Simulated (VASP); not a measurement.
# Cr (P6_3/mmc) in VASP: single point with PBE

Aim: the single point of Cr with PBE.

All numbers are computed with VASP 6.6.1; they aren't measurements. Logs are shortened: lines on timing, memory, paths and dates and some standing lists are left out, and cuts for length are marked.

**1. The cell of the first run**

It takes space group P6_3/mmc (No. 194, hexagonal). The conventional cell has a = 2.593 Å, b = 2.593 Å, c = 4.064 Å, α = 90.00°, β = 90.00°, γ = 120.00°. Within 3.3 Å of Cr (site symmetry -6m2) lie 12 Cr at 2.52 to 2.59 Å.

This isn't the form of Cr at room conditions, which is bcc.

**2. Single point, PBE**

POSCAR

```
Cr
1.0
    2.5932840000      0.0000000000      0.0000000000
   -1.2966420000      2.2458520000      0.0000000000
    0.0000000000      0.0000000000      4.0643220000
Cr
2
Direct
    0.3333300000      0.6666700000      0.2500000000
    0.6666600000      0.3333300000      0.7500000000
```

INCAR.step1

```
SYSTEM = Cr
ALGO = Normal ; EDIFF = 1E-6
ENCUT = 520 ; GGA = PE
ISIF = 2 ; ISMEAR = -1
LASPH = .True. ; LCHARG = .True.
LMAXMIX = 4 ; LREAL = .False.
LWAVE = .False. ; NBANDS = 19
NELM = 100 ; PREC = Accurate
SIGMA = 0.1
```

KPOINTS.step1

```
k-points
0
Gamma
  15 15 8
  0 0 0
```

INCAR.step2

```
SYSTEM = Cr
ALGO = Normal ; EDIFF = 1E-6
ENCUT = 520 ; GGA = PE
ICHARG = 11 ; ISIF = 2
ISMEAR = -5 ; LASPH = .True.
LCHARG = .False. ; LMAXMIX = 4
LORBIT = 11 ; LREAL = .False.
LWAVE = .False. ; NEDOS = 2001
NELM = 100 ; PREC = Accurate
SIGMA = 0.1
```

KPOINTS.step2

```
k-points
0
Gamma
  23 23 12
  0 0 0
```

Potentials or basis: VASP PAW PBE potentials, release 64 (Cr_pv).

Launch:

```console
$ cat potpaw_PBE.64/Cr_pv/POTCAR > POTCAR
$ cp INCAR.step1 INCAR
$ cp KPOINTS.step1 KPOINTS
$ mpirun -np 1 vasp_std > vasp.out
$ cp INCAR.step2 INCAR
$ cp KPOINTS.step2 KPOINTS
$ mpirun -np 1 vasp_std > vasp.out
```

OUTCAR:

```text
SYSTEM = Cr
   EDIFF = 1E-6
   ENCUT = 520
   GGA = PE
   ICHARG = 11
   ISIF = 2
   ISMEAR = -5
   LASPH = .True.
   LORBIT = 11
   LREAL = .False.
   NELM = 100
   PREC = Accurate

 ion  position               nearest neighbor table
   1  0.333  0.667  0.250-   2 2.52   2 2.52   2 2.52   2 2.52   2 2.52   2 2.52
   2  0.667  0.333  0.750-   1 2.52   1 2.52   1 2.52   1 2.52   1 2.52   1 2.52

  LATTYP: Found a hexagonal cell.
 ALAT       =     2.5932840000
 C/A-ratio  =     1.5672490942

  Lattice vectors:

 A1 = (   2.5932840000,   0.0000000000,   0.0000000000)
 A2 = (  -1.2966420000,   2.2458520000,   0.0000000000)
 A3 = (   0.0000000000,   0.0000000000,   4.0643220000)

Analysis of symmetry for initial positions (statically):
=====================================================================
 Subroutine PRICEL returns:
 Original cell was already a primitive cell.

 Routine SETGRP: Setting up the symmetry group for a
 hexagonal supercell.

 Subroutine GETGRP returns: Found  8 space group operations
 (whereof  2 operations were pure point group operations)
 out of a pool of 24 trial point group operations.

The static configuration has the point symmetry C_2 .
 The point group associated with its full space group is D_2h.

Analysis of symmetry for dynamics (positions and initial velocities):
=====================================================================
 Subroutine PRICEL returns:
 Original cell was already a primitive cell.

 Routine SETGRP: Setting up the symmetry group for a
 hexagonal supercell.

 Subroutine GETGRP returns: Found  8 space group operations
 (whereof  2 operations were pure point group operations)
 out of a pool of 24 trial point group operations.

The dynamic configuration has the point symmetry C_2 .
 The point group associated with its full space group is D_2h.

 Subroutine INISYM returns: Found  8 space group operations
 (whereof  2 operations are pure point group operations),
 and found     1 'primitive' translations

----------------------------------------------------------------------------------------

                                     Primitive cell

  volume of cell :      23.6711

  direct lattice vectors                    reciprocal lattice vectors
     2.593284000  0.000000000  0.000000000     0.385611449  0.222632658  0.000000000
    -1.296642000  2.245852000  0.000000000     0.000000000  0.445265316  0.000000000
     0.000000000  0.000000000  4.064322000     0.000000000  0.000000000  0.246043498

  length of vectors
     2.593284000  2.593285885  4.064322000     0.445265639  0.445265316  0.246043498

  position of ions in fractional coordinates (direct lattice)
     0.333330000  0.666670000  0.250000000
     0.666660000  0.333330000  0.750000000

  ion indices of the primitive-cell ions
   primitive index   ion index
                 1           1
                 2           2

----------------------------------------------------------------------------------------

 KPOINTS: k-points

Automatic generation of k-mesh.
 Grid dimensions read from file:
 generate k-points for:   23   23   12

 Generating k-lattice:

  Cartesian coordinates                     Fractional coordinates (reciprocal lattice)
     0.016765715  0.009679681  0.000000000     0.043478261 -0.000000000  0.000000000
     0.000000000  0.019359362  0.000000000     0.000000000  0.043478261  0.000000000
     0.000000000  0.000000000  0.020503625     0.000000000  0.000000000  0.083333333

  Length of vectors
     0.019359376  0.019359362  0.020503625

  Shift w.r.t. Gamma in fractional coordinates (k-lattice)
     0.000000000  0.000000000  0.000000000

 TETIRR: Found  15990 inequivalent tetrahedra from    38088

 Subroutine IBZKPT returns following result:
 ===========================================

 Found   1008 irreducible k-points:

 Following reciprocal coordinates:
            Coordinates               Weight
  0.000000  0.000000  0.000000      1.000000
  0.043478 -0.000000  0.000000      4.000000
  0.000000  0.043478  0.000000      2.000000
  0.086957  0.000000  0.000000      4.000000
  0.000000  0.086957  0.000000      2.000000
  0.130435  0.000000  0.000000      4.000000
[... 16 lines left out ...]
  0.000000  0.478261  0.000000      2.000000
  0.043478  0.043478  0.000000      4.000000
 [... further k-points ...]
   k-points           NKPTS =   1008   k-points in BZ     NKDIM =   1008   number of bands    NBANDS=     16
   number of dos      NEDOS =   2001   number of ions     NIONS =      2
   total plane-waves  NPLWV =  12000
   dimension x,y,z NGX =    20 NGY =   20 NGZ =   30
   dimension x,y,z NGXF=    40 NGYF=   40 NGZF=   60
   ions per type =               2
   NGX,Y,Z   is equivalent  to a cutoff of  12.82, 12.82, 12.27 a.u.
   NGXF,Y,Z  is equivalent  to a cutoff of  25.64, 25.64, 24.54 a.u.
 SYSTEM =  Cr
   PREC   = accura    normal or accurate (medium, high low for compatibility)
   ISTART =      0    job   : 0-new  1-cont  2-samecut
   ICHARG =     11    charge: 1-file 2-atom 10-const
   ISPIN  =      1    spin polarized calculation?
   LNONCOLLINEAR =      F non collinear calculations
   LSORBIT =      F    spin-orbit coupling
   LASPH  =      T    aspherical Exc in radial PAW
   ENCUT  =  520.0 eV  38.22 Ry    6.18 a.u.   4.82  4.82  7.56*2*pi/ulx,y,z
   NELM   =    100;   NELMIN=  2; NELMDL=  0     # of ELM steps
   EDIFF  = 0.1E-05   stopping-criterion for ELM
   LREAL  =      F    real-space projection
[... 7 lines left out ...]
   TEBEG  =    0.0;   TEEND  =   0.0 temperature during run
   PSTRESS=    0.0 pullay stress
   NELECT =      24.0000    total number of electrons
   NUPDOWN=      -1.0000    fix difference up-down
   EMIN   =  10.00;   EMAX   =-10.00  energy-range for DOS
   EFERMI =   0.00;   METHOD = LEGACY
   ISMEAR =    -5;   SIGMA  =   0.10  broadening in eV -4-tet -1-fermi 0-gaus
   EFERMI_NEDOS =   21; number of points for ismear=-14 and -15
   IALGO  =     38    algorithm
   IMIX   =      4    mixing-type and parameters
     AMIX     =   0.40;   BMIX     =  1.00
     AMIX_MAG =   1.60;   BMIX_MAG =  1.00
  volume/ion in A,a.u.               =      11.84        79.87
  Fermi-wavevector in a.u.,A,eV,Ry     =   1.644645  3.107928 36.801811  2.704857
  Thomas-Fermi vector in A             =   2.734576
   LORBIT       =     11    0 simple, 1 ext, 2 COOP (PROOUT), +10 PAW based schemes
   GGA     = PE    functional components
   LHFCALC =     F    Hartree Fock is set to
   AEXX    =    0.0000 exact exchange contribution
   IVDW    =     0    specifies the selected vdW correction
   LEPSILON=     F    determine dielectric tensor
   LRPA    =     F    only Hartree local field effects (RPA)
 non-spin polarized calculation
 Fermi weights with tetrahedron method with Bloechl corrections
  energy-cutoff  :      520.00
  volume of cell :       23.67
 maximum number of plane-waves:       655

 number of electron      23.9999991 magnetization

 Free energy of the ion-electron system (eV)
  ---------------------------------------------------
  ext. energy  EPLUGINS =         0.00000000
  ---------------------------------------------------
  free energy    TOTEN  =       -18.08528593 eV

  energy without entropy =      -18.08528593  energy(sigma->0) =      -18.08528593

 E-fermi :  10.4566     XC(G=0): -13.5065

 val. band max:       10.5502863065   @ k =   0.3478   0.0000   0.5000
 cond. band min:      10.4145314506   @ k =   0.0000   0.0000   0.2500
 fundamental gap:     -0.1357548559
 Fermi energy:        10.4566086072

 k-point     1 :       0.0000    0.0000    0.0000
  band No.  band energies     occupation
      1     -32.7311      2.00000
      2     -32.0643      2.00000
      3     -32.0643      2.00000
      4     -31.9277      2.00000
      5     -31.9277      2.00000
      6     -31.7994      2.00000
[... 8 lines left out ...]
     15      10.9636      0.00000
     16      11.7368      0.00000

 k-point     2 :       0.0435   -0.0000    0.0000
  band No.  band energies     occupation
      1     -32.7257      2.00000
      2     -32.0749      2.00000
      3     -32.0679      2.00000
      4     -31.9390      2.00000
      5     -31.9290      2.00000
      6     -31.8018      2.00000
[... 8 lines left out ...]
     15      10.9308      0.00000
     16      11.3883      0.00000

 k-point     3 :       0.0000    0.0435    0.0000
  band No.  band energies     occupation
      1     -32.7257      2.00000
      2     -32.0749      2.00000
      3     -32.0679      2.00000
      4     -31.9390      2.00000
      5     -31.9291      2.00000
      6     -31.8018      2.00000
[... 8 lines left out ...]
     15      10.9308      0.00000
     16      11.3883      0.00000

 k-point     4 :       0.0870    0.0000    0.0000
  band No.  band energies     occupation
      1     -32.7097      2.00000
      2     -32.1062      2.00000
      3     -32.0786      2.00000
      4     -31.9717      2.00000
      5     -31.9330      2.00000
      6     -31.8090      2.00000
[... 8 lines left out ...]
     15      10.8389      0.00000
     16      11.0519      0.00000
[... 324 lines left out ...]
 k-point    22 :       0.4783   -0.0000    0.0000
  band No.  band energies     occupation
      1     -32.6489      2.00000
      2     -32.4858      2.00000
      3     -32.3373      2.00000
      4     -32.2440      2.00000
      5     -32.0316      2.00000
      6     -32.0136      2.00000
[... 8 lines left out ...]
     15      13.0508      0.00000
     16      13.2142      0.00000

 k-point    23 :       0.0000    0.4783    0.0000
  band No.  band energies     occupation
      1     -32.6489      2.00000
      2     -32.4858      2.00000
      3     -32.3373      2.00000
      4     -32.2440      2.00000
      5     -32.0316      2.00000
      6     -32.0136      2.00000
[... 8 lines left out ...]
     15      13.0508      0.00000
     16      13.2142      0.00000

 k-point    24 :       0.0435    0.0435    0.0000
  band No.  band energies     occupation
      1     -32.7150      2.00000
      2     -32.0951      2.00000
      3     -32.0761      2.00000
      4     -31.9602      2.00000
      5     -31.9323      2.00000
      6     -31.8066      2.00000
[... 8 lines left out ...]
     15      10.8331      0.00000
     16      11.1224      0.00000

 [... further k-points ...]

------------------------ aborting loop because EDIFF is reached ----------------------------------------

  FORCE on cell =-STRESS in cart. coord.  units (eV):
  Direction    XX          YY          ZZ          XY          YZ          ZX
  --------------------------------------------------------------------------------------
  -------------------------------------------------------------------------------------
  Total       -0.3204480     -0.3217452      0.4311197      0.0000000      0.0000000      0.0000000
  in kB      -21.6894633    -21.7772640     29.1802606      0.0000000      0.0000000      0.0000000
  external PRESSURE =      -4.7621556 kB  Pullay stress =       0.0000000 kB

 VOLUME and BASIS-vectors are now :
 -----------------------------------------------------------------------------
  energy-cutoff  :      520.00
  volume of cell :       23.67
      direct lattice vectors                 reciprocal lattice vectors
     2.593284000  0.000000000  0.000000000     0.385611449  0.222632658  0.000000000
    -1.296642000  2.245852000  0.000000000     0.000000000  0.445265316  0.000000000
     0.000000000  0.000000000  4.064322000     0.000000000  0.000000000  0.246043498

 POSITION                                       TOTAL-FORCE (eV/Angst)
 -----------------------------------------------------------------------------------
     -0.00001      1.49724      1.01608        -0.000000      0.000248      0.000000
      1.29663      0.74861      3.04824         0.000000     -0.000248      0.000000
 -----------------------------------------------------------------------------------
    total drift:                                0.000000      0.000000      0.000000

  FREE ENERGIE OF THE ION-ELECTRON SYSTEM (eV)
  ---------------------------------------------------
  free  energy   TOTEN  =       -18.0852859276 eV

  energy  without entropy=      -18.0852859276  energy(sigma->0) =      -18.08528593

 total charge

# of ion       s       p       d       tot
------------------------------------------
    1        0.442   6.359   4.231  11.031
    2        0.442   6.359   4.231  11.031
--------------------------------------------------
tot          0.884  12.717   8.462  22.062
```

Run time: 6.7 min. Hardware: 1 thread of Intel Xeon 8259CL, shared host; peak memory 0.45 GiB.

Results:

| Item | Value |
| --- | --- |
| Valence electrons inside the program's atomic spheres | Cr 11.03 |

Levels at points of the mesh, in eV from the Fermi level:
| k point | band 9 | band 10 | band 11 | band 12 | band 13 | band 14 | band 15 | band 16 |
| --- | --- | --- | --- | --- | --- | --- | --- | --- |
| (0.00, 0.00, 0.00) | -0.45 | -0.45 | -0.14 | 0.10 | 0.10 | 0.51 | 0.51 | 1.28 |
| (0.00, 0.00, 0.50) | -0.85 | -0.85 | -0.57 | -0.57 | -0.57 | -0.57 | 1.86 | 1.86 |

Caveat: the run has no spin polarisation; tetrahedron occupations give inexact forces and stress in metals. Spin polarisation is off, so any magnetic state and its effect on volume and gap are missing.
